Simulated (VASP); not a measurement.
# Sc2GaS (P-4m2) in VASP: further runs

Sc2GaS is run at these levels: PBE; tasks: single point.

Everything below comes from runs of VASP 6.6.1. Logs are shortened: lines on timing, memory, paths and dates and some standing lists are left out, and cuts for length are marked.

### 1 The cell of the first run

It takes space group P-4m2 (No. 115, tetragonal). The conventional cell has a = 3.799 Å, b = 3.799 Å, c = 7.118 Å, α = 90.00°, β = 90.00°, γ = 90.00°. Sc (site symmetry 2mm) has 2 S at 2.50 Å and 2 Ga at 2.71 Å within 3.3 Å. Ga (site symmetry -4m2) has 4 Sc at 2.71 Å within 3.6 Å. S (site symmetry -4m2) has 4 Sc at 2.50 Å within 3.3 Å.

The cell was generated, and may not be a known phase.

### 2 Single point, PBE

Contents of INCAR:

```
SYSTEM = Sc2GaS
  PREC = Accurate
  ENCUT = 520
  EDIFF = 1E-7
  ISMEAR = 0
  SIGMA = 0.1
  LREAL = .False.
  LASPH = .True.
  NELM = 100
  ALGO = Normal
  ISIF = 2
  LWAVE = .False.
  LCHARG = .False.
  GGA = PE
  NBANDS = 28
```

Contents of KPOINTS:

```
regular mesh
0
Gamma
  4 4 4
  0 0 0
```

Contents of POSCAR:

```
Sc2GaS
1.0
    3.7992482235      0.0000000000      0.0000000000
    0.0000000000      3.7992482235      0.0000000000
    0.0000000000      0.0000000000      7.1182421023
Sc Ga S
2 1 1
Direct
    0.5000000000      0.0000000000      0.2292646394
    0.0000000000      0.5000000000      0.7707353606
    0.0000000000      0.0000000000      0.5000000000
    0.5000000000      0.5000000000      0.0000000000
```

Potentials or basis: VASP PAW PBE potentials, release 64 (Sc_sv, Ga_d, S).

On the command line:

```bash
> cat potpaw_PBE.64/Sc_sv/POTCAR potpaw_PBE.64/Ga_d/POTCAR potpaw_PBE.64/S/POTCAR > POTCAR
> mpirun -np 1 vasp_std > vasp.out
```

OUTCAR:

```text
SYSTEM = Sc2GaS
   PREC = Accurate
   ENCUT = 520
   EDIFF = 1E-7
   ISMEAR = 0
   LREAL = .False.
   LASPH = .True.
   NELM = 100
   ISIF = 2
   GGA = PE

 ion  position               nearest neighbor table
   1  0.500  0.000  0.229-   4 2.50   4 2.50   3 2.71   3 2.71
   2  0.000  0.500  0.771-   4 2.50   4 2.50   3 2.71   3 2.71
   3  0.000  0.000  0.500-   1 2.71   2 2.71   2 2.71   1 2.71
   4  0.500  0.500  0.000-   1 2.50   2 2.50   1 2.50   2 2.50

  LATTYP: Found a simple tetragonal cell.
 ALAT       =     3.7992482235
 C/A-ratio  =     1.8735922697

  Lattice vectors:

 A1 = (   3.7992482235,   0.0000000000,   0.0000000000)
 A2 = (   0.0000000000,   3.7992482235,   0.0000000000)
 A3 = (   0.0000000000,   0.0000000000,   7.1182421023)

Analysis of symmetry for initial positions (statically):
=====================================================================
 Subroutine PRICEL returns:
 Original cell was already a primitive cell.

 Routine SETGRP: Setting up the symmetry group for a
 simple tetragonal supercell.

 Subroutine GETGRP returns: Found  8 space group operations
 (whereof  8 operations were pure point group operations)
 out of a pool of 16 trial point group operations.

The static configuration has the point symmetry D_2d.

Analysis of symmetry for dynamics (positions and initial velocities):
=====================================================================
 Subroutine PRICEL returns:
 Original cell was already a primitive cell.

 Routine SETGRP: Setting up the symmetry group for a
 simple tetragonal supercell.

 Subroutine GETGRP returns: Found  8 space group operations
 (whereof  8 operations were pure point group operations)
 out of a pool of 16 trial point group operations.

The dynamic configuration has the point symmetry D_2d.

 Subroutine INISYM returns: Found  8 space group operations
 (whereof  8 operations are pure point group operations),
 and found     1 'primitive' translations

----------------------------------------------------------------------------------------

                                     Primitive cell

  volume of cell :     102.7467

[... 79 lines left out ...]
   ISPIN  =      1    spin polarized calculation?
   LNONCOLLINEAR =      F non collinear calculations
   LSORBIT =      F    spin-orbit coupling
   LASPH  =      T    aspherical Exc in radial PAW
   ENCUT  =  520.0 eV  38.22 Ry    6.18 a.u.   7.06  7.06 13.24*2*pi/ulx,y,z
   NELM   =    100;   NELMIN=  2; NELMDL= -5     # of ELM steps
   EDIFF  = 0.1E-06   stopping-criterion for ELM
   LREAL  =      F    real-space projection
   EDIFFG = 0.1E-05   stopping-criterion for IOM
   NSW    =      0    number of steps for IOM
   IBRION =     -1    ionic relax: 0-MD 1-quasi-New 2-CG
   NFREE  =      0    steps in history (QN), initial steepest desc. (CG)
   ISIF   =      2    stress and relaxation
   ISYM   =      2    0-nonsym 1-usesym 2-fastsym
   POTIM  = 0.5000    time-step for ionic-motion
   TEBEG  =    0.0;   TEEND  =   0.0 temperature during run
   PSTRESS=    0.0 pullay stress
   NELECT =      41.0000    total number of electrons
   NUPDOWN=      -1.0000    fix difference up-down
   EMIN   =  10.00;   EMAX   =-10.00  energy-range for DOS
   EFERMI =   0.00;   METHOD = LEGACY
   ISMEAR =     0;   SIGMA  =   0.10  broadening in eV -4-tet -1-fermi 0-gaus
   EFERMI_NEDOS =   21; number of points for ismear=-14 and -15
   IALGO  =     38    algorithm
   IMIX   =      4    mixing-type and parameters
     AMIX     =   0.40;   BMIX     =  1.00
     AMIX_MAG =   1.60;   BMIX_MAG =  1.00
  volume/ion in A,a.u.               =      25.69       173.34
  Fermi-wavevector in a.u.,A,eV,Ry     =   1.205258  2.277608 19.764466  1.452647
  Thomas-Fermi vector in A             =   2.340960
   LORBIT       =      0    0 simple, 1 ext, 2 COOP (PROOUT), +10 PAW based schemes
   GGA     = PE    functional components
   LHFCALC =     F    Hartree Fock is set to
   AEXX    =    0.0000 exact exchange contribution
   IVDW    =     0    specifies the selected vdW correction
   LEPSILON=     F    determine dielectric tensor
   LRPA    =     F    only Hartree local field effects (RPA)
 non-spin polarized calculation
 Gauss-broadening in eV      SIGMA  =   0.10
  energy-cutoff  :      520.00
  volume of cell :      102.75
 maximum number of plane-waves:      2796
   NGX = 15   NGY = 15   NGZ = 27

 number of electron      41.0000003 magnetization

 Free energy of the ion-electron system (eV)
  ---------------------------------------------------
  ext. energy  EPLUGINS =         0.00000000
  ---------------------------------------------------
  free energy    TOTEN  =       -22.02489617 eV

  energy without entropy =      -22.01661885  energy(sigma->0) =      -22.02075751

 E-fermi :   3.5731     XC(G=0):  -9.1728

 val. band max:        3.5338075015   @ k =   0.0000   0.0000   0.5000
 cond. band min:       3.6715442817   @ k =   0.5000   0.5000   0.2500
 fundamental gap:      0.1377367801
 Fermi energy:         3.5730983725

 k-point     1 :       0.0000    0.0000    0.0000
  band No.  band energies     occupation
      1     -46.6597      2.00000
      2     -46.6577      2.00000
      3     -25.3547      2.00000
      4     -25.3191      2.00000
      5     -25.3191      2.00000
      6     -25.3169      2.00000
[... 547 lines left out ...]
     27       5.9895      0.00000
     28       6.0773      0.00000

------------------------ aborting loop because EDIFF is reached ----------------------------------------

  FORCE on cell =-STRESS in cart. coord.  units (eV):
  Direction    XX          YY          ZZ          XY          YZ          ZX
  --------------------------------------------------------------------------------------
  -------------------------------------------------------------------------------------
  Total        0.0951879      0.0951879      0.1236106      0.0000000     -0.0000000      0.0000000
  in kB        1.4843083      1.4843083      1.9275174      0.0000000     -0.0000000      0.0000000
  external PRESSURE =       1.6320447 kB  Pullay stress =       0.0000000 kB

 VOLUME and BASIS-vectors are now :
 -----------------------------------------------------------------------------
  energy-cutoff  :      520.00
  volume of cell :      102.75
      direct lattice vectors                 reciprocal lattice vectors
     3.799248223  0.000000000  0.000000000     0.263209967  0.000000000  0.000000000
     0.000000000  3.799248223  0.000000000     0.000000000  0.263209967  0.000000000
     0.000000000  0.000000000  7.118242102     0.000000000  0.000000000  0.140484123

 POSITION                                       TOTAL-FORCE (eV/Angst)
 -----------------------------------------------------------------------------------
      1.89962      0.00000      1.63196         0.000000      0.000000      0.028781
      0.00000      1.89962      5.48628         0.000000      0.000000     -0.028781
      0.00000      0.00000      3.55912        -0.000000      0.000000      0.000000
      1.89962      1.89962      0.00000         0.000000     -0.000000      0.000000
 -----------------------------------------------------------------------------------
    total drift:                               -0.000000      0.000000     -0.000000

  FREE ENERGIE OF THE ION-ELECTRON SYSTEM (eV)
  ---------------------------------------------------
  free  energy   TOTEN  =       -22.0248961735 eV

  energy  without entropy=      -22.0166188480  energy(sigma->0) =      -22.02075751
```

Run time: 65 s. Hardware: 1 thread of AMD EPYC (Zen 3), shared host; peak memory 0.19 GiB.

Results:

```
Free energy            : -22.0249 eV
Pressure               : 0.2 GPa
Largest force          : 0.029 eV/Å
Band gap on the k mesh : zero (an odd number of electrons rules out a gap without spin polarisation)
```

Forces in eV/Å, atoms in the order of the input:
```
Sc   0.000  0.000  0.029
Sc   0.000  0.000 -0.029
Ga   0.000  0.000  0.000
S    0.000  0.000  0.000
```

Levels at points of the mesh, in eV from the Fermi level:
```
           k point  band 17  band 18  band 19  band 20  band 21  band 22  band 23  band 24
(0.00, 0.00, 0.00)    -3.75    -3.75    -1.65    -0.51     0.22     0.95     0.95     1.04
(0.50, 0.00, 0.00)    -4.73    -3.58    -2.19    -1.19     0.89     0.93     1.12     1.19
(0.50, 0.50, 0.00)    -4.66    -4.24    -0.75    -0.75    -0.19    -0.17     0.46     0.88
(0.00, 0.00, 0.50)    -3.75    -3.75    -2.29    -0.22    -0.04     0.63     0.63     1.79
(0.50, 0.00, 0.50)    -4.78    -3.59    -2.01    -1.06     0.56     0.84     1.04     1.29
(0.50, 0.50, 0.50)    -4.66    -4.24    -1.21    -1.21    -0.49     0.24     0.40     1.28
```

Caveat: the k points lie up to 0.41 Å⁻¹ apart, too coarse for converged energies and pressures of a metal.

### 3 Single point, PBE, collinear spin

Contents of INCAR:

```
SYSTEM = Sc2GaS
PREC = Accurate ; ENCUT = 520
EDIFF = 1E-6 ; ISMEAR = 0
SIGMA = 0.1 ; LREAL = .FALSE.
LASPH = .TRUE. ; NELM = 150
ALGO = Normal ; ISIF = 2
LWAVE = .FALSE. ; LCHARG = .FALSE.
ISPIN = 2 ; MAGMOM = 1 1 0 0
LORBIT = 11 ; LMAXMIX = 4
GGA = PE ; NBANDS = 32
```

Contents of KPOINTS:

```
regular mesh
0
G
  4 4 4
  0 0 0
```

POSCAR is that of step 2.

Potentials or basis: VASP PAW PBE potentials, release 64 (Sc_sv, Ga_d, S).

On the command line:

```bash
> cat potpaw_PBE.64/Sc_sv/POTCAR potpaw_PBE.64/Ga_d/POTCAR potpaw_PBE.64/S/POTCAR > POTCAR
> mpirun -np 1 vasp_std > vasp.out
```

It took 2.7 min on 1 thread of AMD EPYC (Zen 3), shared host; peak memory 0.25 GiB.

Results (log left out):

| Item | Value |
| --- | --- |
| Free energy | -22.0249 eV |
| Pressure | 0.2 GPa |
| Largest force | 0.029 eV/Å |
| Net moment | 0.00 μB per cell |
| Valence electrons inside the program's atomic spheres | Sc 9.37; Ga 11.69; S 3.82 |

Forces in eV/Å, atoms in the order of the input:
```
Sc   0.000  0.000  0.029
Sc   0.000  0.000 -0.029
Ga   0.000  0.000  0.000
S    0.000  0.000  0.000
```

Levels at points of the mesh, in eV from the Fermi level:
Spin up:
```
           k point  band 16  band 17  band 18  band 19  band 20  band 21  band 22  band 23  band 24  band 25
(0.00, 0.00, 0.00)    -5.34    -3.75    -3.75    -1.65    -0.51     0.22     0.95     0.95     1.04     1.77
(0.50, 0.00, 0.00)    -4.98    -4.73    -3.58    -2.19    -1.19     0.89     0.93     1.12     1.19     1.23
(0.50, 0.50, 0.00)    -4.91    -4.66    -4.24    -0.75    -0.75    -0.19    -0.17     0.46     0.88     0.88
(0.00, 0.00, 0.50)    -4.82    -3.75    -3.75    -2.29    -0.22    -0.04     0.63     0.63     1.79     1.99
(0.50, 0.00, 0.50)    -5.18    -4.78    -3.59    -2.01    -1.06     0.56     0.84     1.04     1.29     1.59
(0.50, 0.50, 0.50)    -4.85    -4.66    -4.24    -1.21    -1.21    -0.49     0.24     0.40     1.28     1.28
```
Spin down:
| k point | band 18 | band 19 | band 20 | band 21 | band 22 | band 23 |
| --- | --- | --- | --- | --- | --- | --- |
| (0.00, 0.00, 0.00) | -3.75 | -1.65 | -0.51 | 0.22 | 0.95 | 0.95 |
| (0.50, 0.00, 0.00) | -3.58 | -2.19 | -1.19 | 0.89 | 0.93 | 1.12 |
| (0.50, 0.50, 0.00) | -4.24 | -0.75 | -0.75 | -0.19 | -0.17 | 0.46 |
| (0.00, 0.00, 0.50) | -3.75 | -2.29 | -0.22 | -0.04 | 0.63 | 0.63 |
| (0.50, 0.00, 0.50) | -3.59 | -2.01 | -1.06 | 0.56 | 0.84 | 1.04 |
| (0.50, 0.50, 0.50) | -4.24 | -1.21 | -1.21 | -0.49 | 0.24 | 0.40 |

Caveat: the k points lie up to 0.41 Å⁻¹ apart.

### 4 Single point, PBE

This run uses another cell than the first one, of 24.69 Å³/atom.

Contents of INCAR:

```
PREC = Accurate
ENCUT = 520
EDIFF = 1E-6
ISMEAR = 0
SIGMA = 0.1
LREAL = F
LASPH = T
NELM = 80
ALGO = Normal
ISIF = 2
LWAVE = F
LCHARG = F
GGA = PE
NBANDS = 28
```

Contents of KPOINTS:

```
Automatic mesh
0
Gamma
  12 12 8
```

Contents of POSCAR:

```
Sc2GaS
1.0
    3.5811080180      0.0000000000      0.0000000000
    0.0000000000      3.5811080180      0.0000000000
    0.0000000000      0.0000000000      7.6996622807
Sc Ga S
2 1 1
Direct
    0.5000000000      0.0000000000      0.2270761367
    0.0000000000      0.5000000000      0.7729238633
    0.0000000000      0.0000000000      0.5000000000
    0.5000000000      0.5000000000      0.0000000000
```

On the command line:

```bash
> cat potpaw_PBE.64/Sc_sv/POTCAR potpaw_PBE.64/Ga_d/POTCAR potpaw_PBE.64/S/POTCAR > POTCAR
> mpirun -np 1 vasp_std > vasp.out
```

Wall time 8 min (1 thread of AMD EPYC (Zen 3), shared host); peak memory 0.45 GiB.

It converged, with:

| Property | Result |
| --- | --- |
| Free energy | -22.0309 eV |
| Pressure | 0.1 GPa |
| Largest force | 0.020 eV/Å |
| Band gap on the k mesh | zero (an odd number of electrons rules out a gap without spin polarisation) |

Forces in eV/Å, atoms in the order of the input:
```
Sc   0.000  0.000  0.020
Sc   0.000  0.000 -0.020
Ga   0.000  0.000  0.000
S    0.000  0.000  0.000
```

Stress tensor (GPa, compression positive):
```
0.04 0.00 0.00
0.00 0.04 0.00
0.00 0.00 0.17
```

Levels at points of the mesh, in eV from the Fermi level:
```
           k point  band 18  band 19  band 20  band 21  band 22  band 23  band 24  band 25
(0.00, 0.00, 0.00)    -3.44    -2.01    -0.72    -0.54     0.61     1.27     1.27     1.76
(0.50, 0.00, 0.00)    -3.18    -2.47    -1.41     0.48     0.70     1.19     1.20     1.23
(0.50, 0.50, 0.00)    -4.38    -0.90    -0.90    -0.40    -0.19     0.33     0.33     0.55
(0.00, 0.00, 0.50)    -3.44    -2.69    -0.63    -0.46     0.91     0.91     1.27     1.32
(0.50, 0.00, 0.50)    -3.18    -2.38    -1.31     0.44     0.60     0.90     1.17     1.25
(0.50, 0.50, 0.50)    -4.38    -1.38    -1.38    -0.78     0.43     0.56     1.07     1.07
```

### 5 Summary

```csv
spin,cell,k mesh,gap on the mesh (eV),pressure (GPa),largest force (eV/Å)
off,"a = 3.799, b = 3.799, c = 7.118 Å, 4 atoms, atomic positions A",4 × 4 × 4,none,0.2,0.03
collinear,"a = 3.799, b = 3.799, c = 7.118 Å, 4 atoms, atomic positions A",4 × 4 × 4,none,0.2,0.03
off,"a = 3.581, b = 3.581, c = 7.700 Å, 4 atoms, atomic positions B",12 × 12 × 8,none,0.1,0.02
```

Alike in all rows: task single point; level PBE; potentials or basis VASP PAW PBE potentials, release 64 (Sc_sv, Ga_d, S); cutoff (eV) 520; smearing gaussian 0.1 eV.

Caveats: some runs use coarse meshes.

Total energies depend on the potentials used, so only differences within one code and one set of settings carry meaning.

The gap in the log of VASP goes by the Fermi energy; the results here count the filled bands.